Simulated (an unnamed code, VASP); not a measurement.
One calculation of Ca2Sn2N, two programs

```
Ca Sn N
1.0
     3.54589    0.00217   -0.00318
    -1.77100    3.06916   -0.00023
    -0.01784   -0.01150   22.00368
Ca Sn N
4 4 2
Direct
  0.66605 0.33205 0.94293
  0.33418 0.66639 0.05706
  0.66683 0.33459 0.55706
  0.33201 0.66725 0.44295
  0.33531 0.66963 0.68382
  0.33271 0.66667 0.81614
  0.66759 0.33148 0.18386
  0.66578 0.33173 0.31618
  0.00015 0.99927 0.99999
  0.99939 0.00094 0.50000
```

Change from the starting cell: cell x1, atoms moved at random (sigma 0.1 Å) and cell strained at random (1.5 %), then relaxed without symmetry.

Alike in both runs: functional PBE; k mesh 6 × 6 × 1; occupations gaussian, width 0.2 eV; no spin polarisation.

The unnamed code relaxed the structure, and its values are those at the end. VASP's run is a single point on that final structure, the one shown.

|  | VASP | unnamed code |
| --- | --- | --- |
| version | VASP 6.6.1 | unnamed code |
| potentials or method | VASP PAW PBE potentials, release 64 (Ca_sv, Sn_d, N) | scalar-relativistic, plane waves, PAW |
| plane-wave cutoff (eV) | 520 | 420 |
| valence electrons in the cell | 106 | 106 |

```csv
,VASP,unnamed code,unnamed code less VASP
gap on the k mesh at the Fermi level (eV),none,none,-
pressure (GPa),0.2,0.0,-0.14
rms of the force components (eV/Å),0.022,0.008,-0.0139
```

A gap of «none» marks a metal or a gap that the smearing closes.

Cost of the runs:

|  | unnamed code | VASP |
| --- | --- | --- |
| wall time | 59 s | not given |
| run on | 1 thread | 1 core |
| processor | AMD EPYC 9R45 (Zen 5) | virtual AMD Turin |
| launch command | `dft run input.yaml --threads 1 --pin off --max-ram 2560MiB --backend cpu --events-out ev --progress --plain --runs-dir out` | `mpirun -np 1 vasp_std > vasp.out` |

Each time is that of a single run on a host shared with other jobs, which can slow it. The unnamed code's time covers its whole relaxation, of 6 steps. The unnamed code was a development build. These times show the scale of the cost.
